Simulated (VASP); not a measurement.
# CuAu (P4/mmm) in VASP: electric field gradients with PBEsol

Aim: the electric field gradients of CuAu with PBEsol.

All numbers are computed with VASP 6.6.1; they aren't measurements. Logs are shortened: lines on timing, memory, paths and dates and some standing lists are left out, and cuts for length are marked.

## 1. The cell of the first run

It takes space group P4/mmm (No. 123, tetragonal). Conventional cell: a = 2.856 Å, b = 2.856 Å, c = 3.670 Å, α = 90.00°, β = 90.00°, γ = 90.00°. Within 3.7 Å of Cu (site symmetry 4/mmm) lie 8 Au at 2.73 Å and 6 Cu at 2.86 to 3.67 Å. Au (site symmetry 4/mmm) has 8 Cu at 2.73 Å and 6 Au at 2.86 to 3.67 Å within 3.7 Å.

## 2. Electric field gradients, PBEsol (equal xx and yy strain of +2 %)

Contents of INCAR:

```
ALGO = Normal
EDIFF = 1E-8
ENCUT = 520
GGA = PS
GGA_COMPAT = False
ISIF = 2
ISMEAR = -1
LASPH = True
LCHARG = False
LEFG = True
LREAL = False
LWAVE = False
NBANDS = 18
NELM = 120
PREC = Accurate
SIGMA = 0.05
```

Contents of KPOINTS:

```
k-points
0
Gamma
  13 13 10
```

Contents of POSCAR:

```
CuAu
1.0
    2.8560000000      0.0000000000      0.0000000000
    0.0000000000      2.8560000000      0.0000000000
    0.0000000000      0.0000000000      3.6700000000
Cu Au
1 1
Direct
    0.5000000000      0.5000000000      0.5000000000
    0.0000000000      0.0000000000      0.0000000000
```

Potentials or basis: VASP PAW PBE potentials, release 64 (Cu, Au).

Command:

```bash
$ cat potpaw_PBE.64/Cu/POTCAR potpaw_PBE.64/Au/POTCAR > POTCAR
$ mpirun -np 1 vasp_std > vasp.out
```

OUTCAR:

```text
EDIFF = 1E-8
   ENCUT = 520
   GGA = PS
   ISIF = 2
   ISMEAR = -1
   LASPH = True
   LREAL = False
   NELM = 120
   PREC = Accurate

 ion  position               nearest neighbor table
   1  0.500  0.500  0.500-   2 2.73   2 2.73   2 2.73   2 2.73   2 2.73   2 2.73   2 2.73   2 2.73

   2  0.000  0.000  0.000-   1 2.73   1 2.73   1 2.73   1 2.73   1 2.73   1 2.73   1 2.73   1 2.73

  LATTYP: Found a simple tetragonal cell.
 ALAT       =     2.8560000000
 C/A-ratio  =     1.2850140056

  Lattice vectors:

 A1 = (   2.8560000000,   0.0000000000,   0.0000000000)
 A2 = (   0.0000000000,   2.8560000000,   0.0000000000)
 A3 = (   0.0000000000,   0.0000000000,   3.6700000000)

Analysis of symmetry for initial positions (statically):
=====================================================================
 Subroutine PRICEL returns:
 Original cell was already a primitive cell.

 Routine SETGRP: Setting up the symmetry group for a
 simple tetragonal supercell.

 Subroutine GETGRP returns: Found 16 space group operations
 (whereof 16 operations were pure point group operations)
 out of a pool of 16 trial point group operations.

The static configuration has the point symmetry D_4h.

Analysis of symmetry for dynamics (positions and initial velocities):
=====================================================================
 Subroutine PRICEL returns:
 Original cell was already a primitive cell.

 Routine SETGRP: Setting up the symmetry group for a
 simple tetragonal supercell.

 Subroutine GETGRP returns: Found 16 space group operations
 (whereof 16 operations were pure point group operations)
 out of a pool of 16 trial point group operations.

The dynamic configuration has the point symmetry D_4h.

 Subroutine INISYM returns: Found 16 space group operations
 (whereof 16 operations are pure point group operations),
 and found     1 'primitive' translations

----------------------------------------------------------------------------------------

                                     Primitive cell

  volume of cell :      29.9352

  direct lattice vectors                    reciprocal lattice vectors
     2.856000000  0.000000000  0.000000000     0.350140056  0.000000000  0.000000000
     0.000000000  2.856000000  0.000000000     0.000000000  0.350140056  0.000000000
     0.000000000  0.000000000  3.670000000     0.000000000  0.000000000  0.272479564

  length of vectors
     2.856000000  2.856000000  3.670000000     0.350140056  0.350140056  0.272479564

  position of ions in fractional coordinates (direct lattice)
     0.500000000  0.500000000  0.500000000
     0.000000000  0.000000000  0.000000000

  ion indices of the primitive-cell ions
   primitive index   ion index
                 1           1
                 2           2

----------------------------------------------------------------------------------------

 KPOINTS: k-points

Automatic generation of k-mesh.
 Grid dimensions read from file:
 generate k-points for:   13   13   10

 Generating k-lattice:

  Cartesian coordinates                     Fractional coordinates (reciprocal lattice)
     0.026933850  0.000000000  0.000000000     0.076923077  0.000000000  0.000000000
     0.000000000  0.026933850  0.000000000     0.000000000  0.076923077  0.000000000
     0.000000000  0.000000000  0.027247956     0.000000000  0.000000000  0.100000000

  Length of vectors
     0.026933850  0.026933850  0.027247956

  Shift w.r.t. Gamma in fractional coordinates (k-lattice)
     0.000000000  0.000000000  0.000000000

 Subroutine IBZKPT returns following result:
 ===========================================

 Found    168 irreducible k-points:

 Following reciprocal coordinates:
            Coordinates               Weight
  0.000000  0.000000  0.000000      1.000000
  0.076923  0.000000  0.000000      4.000000
  0.153846  0.000000  0.000000      4.000000
  0.230769  0.000000  0.000000      4.000000
  0.307692  0.000000  0.000000      4.000000
  0.384615  0.000000  0.000000      4.000000
[... 16 lines left out ...]
  0.307692  0.307692  0.000000      4.000000
  0.384615  0.307692  0.000000      8.000000
 [... further k-points ...]
   k-points           NKPTS =    168   k-points in BZ     NKDIM =    168   number of bands    NBANDS=     18
   number of dos      NEDOS =    301   number of ions     NIONS =      2
   total plane-waves  NPLWV =  16128
   dimension x,y,z NGX =    24 NGY =   24 NGZ =   28
   dimension x,y,z NGXF=    48 NGYF=   48 NGZF=   56
   ions per type =               1   1
   NGX,Y,Z   is equivalent  to a cutoff of  13.97, 13.97, 12.68 a.u.
   NGXF,Y,Z  is equivalent  to a cutoff of  27.94, 27.94, 25.37 a.u.
 SYSTEM =  unknown system
   PREC   = accura    normal or accurate (medium, high low for compatibility)
   ISTART =      0    job   : 0-new  1-cont  2-samecut
   ICHARG =      2    charge: 1-file 2-atom 10-const
   ISPIN  =      1    spin polarized calculation?
   LNONCOLLINEAR =      F non collinear calculations
   LSORBIT =      F    spin-orbit coupling
   LASPH  =      T    aspherical Exc in radial PAW
   ENCUT  =  520.0 eV  38.22 Ry    6.18 a.u.   5.31  5.31  6.82*2*pi/ulx,y,z
   NELM   =    120;   NELMIN=  2; NELMDL= -5     # of ELM steps
   EDIFF  = 0.1E-07   stopping-criterion for ELM
   LREAL  =      F    real-space projection
   EDIFFG = 0.1E-06   stopping-criterion for IOM
   NSW    =      0    number of steps for IOM
   IBRION =     -1    ionic relax: 0-MD 1-quasi-New 2-CG
   NFREE  =      0    steps in history (QN), initial steepest desc. (CG)
   ISIF   =      2    stress and relaxation
   ISYM   =      2    0-nonsym 1-usesym 2-fastsym
   POTIM  = 0.5000    time-step for ionic-motion
   TEBEG  =    0.0;   TEEND  =   0.0 temperature during run
   PSTRESS=    0.0 pullay stress
   NELECT =      22.0000    total number of electrons
   NUPDOWN=      -1.0000    fix difference up-down
   EMIN   =  10.00;   EMAX   =-10.00  energy-range for DOS
   EFERMI =   0.00;   METHOD = LEGACY
   ISMEAR =    -1;   SIGMA  =   0.05  broadening in eV -4-tet -1-fermi 0-gaus
   EFERMI_NEDOS =   21; number of points for ismear=-14 and -15
   IALGO  =     38    algorithm
   IMIX   =      4    mixing-type and parameters
     AMIX     =   0.40;   BMIX     =  1.00
     AMIX_MAG =   1.60;   BMIX_MAG =  1.00
  volume/ion in A,a.u.               =      14.97       101.01
  Fermi-wavevector in a.u.,A,eV,Ry     =   1.477366  2.791818 29.696234  2.182612
  Thomas-Fermi vector in A             =   2.591779
   LORBIT       =      0    0 simple, 1 ext, 2 COOP (PROOUT), +10 PAW based schemes
   GGA     = PS    functional components
   LHFCALC =     F    Hartree Fock is set to
   AEXX    =    0.0000 exact exchange contribution
   IVDW    =     0    specifies the selected vdW correction
   LEPSILON=     F    determine dielectric tensor
   LRPA    =     F    only Hartree local field effects (RPA)
 non-spin polarized calculation
  energy-cutoff  :      520.00
  volume of cell :       29.94
 maximum number of plane-waves:       821
 NGX is ok and might be reduce to    24

 number of electron      22.0000001 magnetization

 Free energy of the ion-electron system (eV)
  ---------------------------------------------------
  ext. energy  EPLUGINS =         0.00000000
  ---------------------------------------------------
  free energy    TOTEN  =        -8.31898450 eV

  energy without entropy =       -8.31241225  energy(sigma->0) =       -8.31569837

 E-fermi :   8.1377     XC(G=0): -12.6728

 val. band max:        8.1281182529   @ k =   0.4615   0.0000   0.1000
 cond. band min:       8.1509582345   @ k =   0.4615   0.1538   0.4000
 fundamental gap:      0.0228399817
 Fermi energy:         8.1376915807

 k-point     1 :       0.0000    0.0000    0.0000
  band No.  band energies     occupation
      1      -1.4232      2.00000
      2       1.7824      2.00000
      3       1.9313      2.00000
      4       4.1691      2.00000
      5       4.1691      2.00000
      6       5.1354      2.00000
[... 10 lines left out ...]
     17      24.4106      0.00000
     18      25.5349      0.00000

 k-point     2 :       0.0769    0.0000    0.0000
  band No.  band energies     occupation
      1      -1.2904      2.00000
      2       1.8481      2.00000
      3       2.0038      2.00000
      4       4.0945      2.00000
      5       4.1998      2.00000
      6       5.0808      2.00000
[... 10 lines left out ...]
     17      25.4359      0.00000
     18      25.5815      0.00000

 k-point     3 :       0.1538    0.0000    0.0000
  band No.  band energies     occupation
      1      -0.9053      2.00000
      2       1.9936      2.00000
      3       2.2569      2.00000
      4       3.8823      2.00000
      5       4.2889      2.00000
      6       4.9262      2.00000
[... 10 lines left out ...]
     17      25.4599      0.00000
     18      27.1109      0.00000

 k-point     4 :       0.2308    0.0000    0.0000
  band No.  band energies     occupation
      1      -0.3108      2.00000
      2       2.1824      2.00000
      3       2.6734      2.00000
      4       3.5776      2.00000
      5       4.4275      2.00000
      6       4.7026      2.00000
[... 10 lines left out ...]
     17      24.5439      0.00000
     18      26.2389      0.00000

 k-point     5 :       0.3077    0.0000    0.0000
  band No.  band energies     occupation
      1       0.4108      2.00000
      2       2.4111      2.00000
      3       3.1540      2.00000
      4       3.2580      2.00000
      5       4.4633      2.00000
      6       4.5982      2.00000
[... 10 lines left out ...]
     17      23.0015      0.00000
     18      25.3043      0.00000

 k-point     6 :       0.3846    0.0000    0.0000
  band No.  band energies     occupation
      1       1.1097      2.00000
      2       2.6700      2.00000
      3       3.0015      2.00000
      4       3.5469      2.00000
      5       4.2668      2.00000
      6       4.7706      2.00000
[... 307 lines left out ...]
 k-point    21 :       0.3846    0.2308    0.0000
  band No.  band energies     occupation
      1       1.8190      2.00000
      2       2.7108      2.00000
      3       2.8651      2.00000
      4       3.4741      2.00000
      5       3.4840      2.00000
      6       4.9233      2.00000
[... 10 lines left out ...]
     17      21.2769      0.00000
     18      21.8725      0.00000

 k-point    22 :       0.4615    0.2308    0.0000
  band No.  band energies     occupation
      1       2.1543      2.00000
      2       2.5880      2.00000
      3       2.7193      2.00000
      4       3.4454      2.00000
      5       3.5132      2.00000
      6       5.2897      2.00000
[... 10 lines left out ...]
     17      19.7586      0.00000
     18      21.1061      0.00000

 k-point    23 :       0.3077    0.3077    0.0000
  band No.  band energies     occupation
      1       1.6414      2.00000
      2       2.6628      2.00000
      3       3.0216      2.00000
      4       3.1772      2.00000
      5       3.9990      2.00000
      6       4.6361      2.00000
[... 10 lines left out ...]
     17      22.1583      0.00000
     18      22.3356      0.00000

 k-point    24 :       0.3846    0.3077    0.0000
  band No.  band energies     occupation
      1       1.7672      2.00000
      2       2.6275      2.00000
      3       2.7960      2.00000
      4       3.0579      2.00000
      5       4.3254      2.00000
      6       5.4013      2.00000
[... 10 lines left out ...]
     17      21.1749      0.00000
     18      21.3222      0.00000

 [... further k-points ...]
[... 5 lines left out ...]
  --------------------------------------------------------------------------------------
  -------------------------------------------------------------------------------------
  Total       -1.4886184     -1.4886184     -1.2899400      0.0000000      0.0000000      0.0000000
  in kB      -79.6730601    -79.6730601    -69.0394967      0.0000000      0.0000000      0.0000000
  external PRESSURE =     -76.1285390 kB  Pullay stress =       0.0000000 kB

 VOLUME and BASIS-vectors are now :
 -----------------------------------------------------------------------------
  energy-cutoff  :      520.00
  volume of cell :       29.94
      direct lattice vectors                 reciprocal lattice vectors
     2.856000000  0.000000000  0.000000000     0.350140056  0.000000000  0.000000000
     0.000000000  2.856000000  0.000000000     0.000000000  0.350140056  0.000000000
     0.000000000  0.000000000  3.670000000     0.000000000  0.000000000  0.272479564

 POSITION                                       TOTAL-FORCE (eV/Angst)
 -----------------------------------------------------------------------------------
      1.42800      1.42800      1.83500         0.000000      0.000000      0.000000
      0.00000      0.00000      0.00000         0.000000      0.000000      0.000000
 -----------------------------------------------------------------------------------
    total drift:                                0.000000      0.000000     -0.000000

  FREE ENERGIE OF THE ION-ELECTRON SYSTEM (eV)
  ---------------------------------------------------
  free  energy   TOTEN  =        -8.3189845010 eV

  energy  without entropy=       -8.3124122456  energy(sigma->0) =       -8.31569837

 Electric field gradients (V/A^2)
---------------------------------------------------------------------
 ion       V_xx      V_yy      V_zz      V_xy      V_xz      V_yz
---------------------------------------------------------------------
   1       6.094     6.094   -12.189     0.000     0.000    -0.000
   2     -33.272   -33.272    66.545     0.000     0.000     0.000
---------------------------------------------------------------------

 Electric field gradients after diagonalization (V/A^2)
 (convention: |V_zz| > |V_xx| > |V_yy|)
----------------------------------------------------------------------
 ion       V_xx      V_yy      V_zz     asymmetry (V_yy - V_xx)/ V_zz
----------------------------------------------------------------------
   1       6.094     6.094   -12.189       0.000
   2     -33.272   -33.272    66.545       0.000
----------------------------------------------------------------------

           NMR quadrupolar parameters

 Cq : quadrupolar parameter    Cq=e*Q*V_zz/h
 eta: asymmetry parameters     (V_yy - V_xx)/ V_zz
 Q  : nuclear electric quadrupole moment in mb (millibarn)
----------------------------------------------------------------------
 ion       Cq(MHz)       eta       Q (mb)
----------------------------------------------------------------------
   1      -0.029       0.000       1.000
   2       0.161       0.000       1.000
----------------------------------------------------------------------
```

Wall time 55 s (1 thread of Intel Xeon 8481C, shared host); peak memory 0.22 GiB.

Results:

| Property | Result |
| --- | --- |
| Free energy | -8.3190 eV |
| Pressure | -7.6 GPa |
| Band gap on the k mesh | zero (bands 11 and 12 overlap by 6.19 eV) |
| Largest electric field gradient by atom | Cu -12.2; Au +66.5 V/Å² |

Stress tensor (GPa, compression positive):
```
-7.97  0.00  0.00
 0.00 -7.97  0.00
 0.00  0.00 -6.90
```

Levels at points of the mesh, in eV from the Fermi level:
```
           k point  band 9  band 10  band 11  band 12  band 13  band 14
(0.00, 0.00, 0.00)   -1.65    -1.44    -1.44     2.36     8.11     9.61
(0.00, 0.00, 0.50)   -2.27    -2.27    -2.22    -1.93    14.08    14.20
```

Electric field gradients, principal values (V/Å²):
| atom | least | middle | greatest (by size) |
| --- | --- | --- | --- |
| 1 Cu | 6.094 | 6.094 | -12.189 |
| 2 Au | -33.272 | -33.272 | 66.545 |

Caveat: the cell differs from its parent crystal (equal xx and yy strain of +2 %); the cell stands under tension; without QUAD_EFG the Cq values of the log hold for a quadrupole moment of 1 mb, not for the nuclei; the PAW data sets were made with another functional, which shifts forces and pressure a little; spin-orbit coupling is left out, which moves the levels of the heavy elements.

The gap in the log of VASP goes by the Fermi energy; the results here count the filled bands.